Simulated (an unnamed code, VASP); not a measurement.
## W in VASP and in the unnamed code

Contents of INCAR:

```
ALGO = Normal ; EDIFF = 1E-6
ENCUT = 520 ; GGA = RE
ISIF = 2 ; ISMEAR = -1
LASPH = True ; LCHARG = True
LELF = True ; LREAL = False
LVHAR = True ; LWAVE = False
NBANDS = 36 ; NELM = 60
PREC = Accurate ; SIGMA = 0.1
```

KPOINTS

```
k-points
0
Gamma
  15 15 4
```

Contents of POSCAR:

```
W
1.0
    2.8663590728      0.0000000000      0.0000000000
   -1.4331795364      2.4823397734      0.0000000000
    0.0000000000      0.0000000000     10.1098504810
W
4
Direct
    0.0000000000      1.0000000000      0.0000000000
    1.0000000000      1.0000000000      0.5000000000
    0.3333333333      0.6666666667      0.2500000000
    0.6666666667      0.3333333333      0.7500000000
```

Input for the unnamed code:

```yaml
crystal:
  lattice:
    - [2.8663590728, 0.0, 0.0]
    - [-1.4331795364, 2.4823397734, 0.0]
    - [0.0, 0.0, 10.109850481]
  atoms:
    - { symbol: W, position: [0.0, 1.0, 0.0] }
    - { symbol: W, position: [1.0, 1.0, 0.5] }
    - { symbol: W, position: [0.3333333333, 0.6666666667, 0.25] }
    - { symbol: W, position: [0.6666666667, 0.3333333333, 0.75] }
hamiltonian:
  xc: revpbe
  pseudopotentials:
    kind: paw
    paw:
      W: "pseudopotentials/W.paw"
basis:
  ecutwfc: 420
  fft_grid_basis: typed
kpoints:
  mp_grid: { grid: [15, 15, 4], shift: [0, 0, 0] }
magnetization:
  spin_polarized: false
scf:
  occupations: { method: fermi_dirac, width: 0.1 }
  lower_state_search: "off"
output:
  stress: true
```

Alike in both runs: task single point; functional revPBE; k mesh 15 × 15 × 4; occupations fermi-dirac, width 0.1 eV; no spin polarisation.

|  | VASP | unnamed code |
| --- | --- | --- |
| version | VASP 6.6.1 | unnamed code |
| potentials or method | VASP PAW PBE potentials, release 64 (W_sv) | plane waves (420 eV) with PAW, scalar-relativistic |
| plane-wave cutoff (eV) | 520 | 420 |
| valence electrons in the cell | 56 | 56 |

|  | VASP | unnamed code | unnamed code less VASP |
| --- | --- | --- | --- |
| pressure (GPa) | -17.8 | -18.1 | -0.22 |
| traceless stress, the component that is largest in VASP (GPa) | 1.80 | 1.86 | +0.062 |

VASP's potentials were made for PBE, not for revPBE.

Spin-orbit coupling is off throughout.

How long it took:

- unnamed code: 3.3 s of wall time on 2 threads of an Arm Neoverse V2.

Each time is that of a single run on a shared host, so it is rough. A run may also have computed things that aren't shown. The unnamed code was a development build. These times show the scale of the cost.
